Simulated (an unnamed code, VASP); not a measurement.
# Re in VASP and in the unnamed code

```
CELL_PARAMETERS angstrom
1.38392 0.79901 6.76559
-1.38392 0.79901 6.76559
0.00000 -1.59802 6.76559
ATOMIC_POSITIONS crystal
Re 0.00000 0.00000 0.00000
Re 0.22217 0.22217 0.22217
Re 0.77783 0.77783 0.77783
```

Change from the starting cell: zz strain of +1 %.

Alike in both runs: task single point; functional PBEsol; k mesh 15 × 15 × 15; occupations fermi-dirac, width 0.05 eV; no spin polarisation.

|  | VASP | unnamed code |
| --- | --- | --- |
| version | VASP 6.6.1 | unnamed code |
| potentials or method | VASP PAW PBE potentials, release 64 (Re), cutoff 520 eV | all-electron LAPW, scalar-relativistic |

The unnamed code gave:

| Property | Result |
| --- | --- |
| pressure (GPa) | -9.9 |
| traceless stress, the component that is largest in VASP (GPa) | -3.39 |
| rms of the force components (eV/Å) | 0.022 |

Problem. What did VASP give for the same quantities?

Solution. Pressure (GPa): -10.2; traceless stress, the component that is largest in VASP (GPa): -3.43; rms of the force components (eV/Å): 0.024.

VASP's potentials were made for PBE, not for PBEsol. Atom by atom the forces differ by 0.002 eV/Å (rms over components). The unnamed code ran all-electron here, and VASP with PAW potentials.

Neither program's run includes spin-orbit coupling.

Time and hardware:

- unnamed code: 11 min of wall time on 1 thread of an Arm Neoverse V1, started by `dft run input.yaml --threads 1 --pin off --max-ram 6144MiB --backend cpu --events-out ev --progress --plain --runs-dir out`.

Each time is that of a single run on a host shared with other jobs, which can slow it. A time includes anything else that the run computed. The unnamed code was a development build. These times show the scale of the cost.
